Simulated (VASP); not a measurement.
Write the native input for VASP 6.6.1 that does the following.

| Property | Result |
| --- | --- |
| Task | relaxation of cell and atoms |
| Functional | PBEsol |
| Potentials or basis | VASP PAW PBE potentials, release 64 (Nb_sv) |
| Cutoff | 500 eV |
| k mesh | 17 × 17 × 17 |
| Occupations | fermi-dirac, width 0.05 eV |
| Spin | no spin polarisation |
| Dipole correction | no |
| Further INCAR settings | ALGO = Normal; EDIFF = 1e-07; IBRION = 2; EDIFFG = -0.005; NSW = 60; ISIF = 3 |

The structure of Nb lies in POSCAR:

```
Nb
1.0
    0.0000000000      2.0603678609      2.0603678609
    2.0603678609      0.0000000000      2.0603678609
    2.0603678609      2.0603678609      0.0000000000
Nb
1
Direct
    0.0000000000      0.0000000000      0.0000000000
```

This isn't the form of Nb at room conditions, which is bcc.

These files were run (other wordings do the same):

INCAR

```
SYSTEM = Nb
  PREC = Accurate
  ENCUT = 500
  EDIFF = 1E-7
  ISMEAR = -1
  SIGMA = 0.05
  LREAL = .False.
  LASPH = .True.
  NELM = 120
  ALGO = Normal
  ISIF = 3
  LWAVE = .False.
  LCHARG = .False.
  GGA = PS
  IBRION = 2
  NSW = 60
  EDIFFG = -0.005
  GGA_COMPAT = .False.
  NELMIN = 4
```

KPOINTS

```
regular mesh
0
Gamma
  17 17 17
  0 0 0
```

Potentials or basis: VASP PAW PBE potentials, release 64 (Nb_sv).

Command:

```sh
$ cat potpaw_PBE.64/Nb_sv/POTCAR > POTCAR
$ mpirun -np 1 vasp_std > vasp.out
```

It gave:

```
Relaxed volume                        : 18.09 Å³/atom
Relaxed cell                          : a = 2.947 Å, b = 2.947 Å, c = 2.947 Å, α = 60.00°, β = 60.00°, γ = 60.00°
Space group after relaxing (to 0.1 Å) : Fm-3m (No. 225)
Energy gained by relaxing             : 11.5 meV/atom
Ionic steps                           : 4
Pressure after relaxing               : 0.0 GPa
Band gap on the k mesh                : zero (an odd number of electrons rules out a gap without spin polarisation)
```

Caveat: the PAW data sets were made with another functional, which shifts forces and pressure a little.

It took 2.1 min on 1 thread of Intel(R) Xeon(R) Processor (Emerald Rapids), on a shared host, peak memory 0.16 GiB.
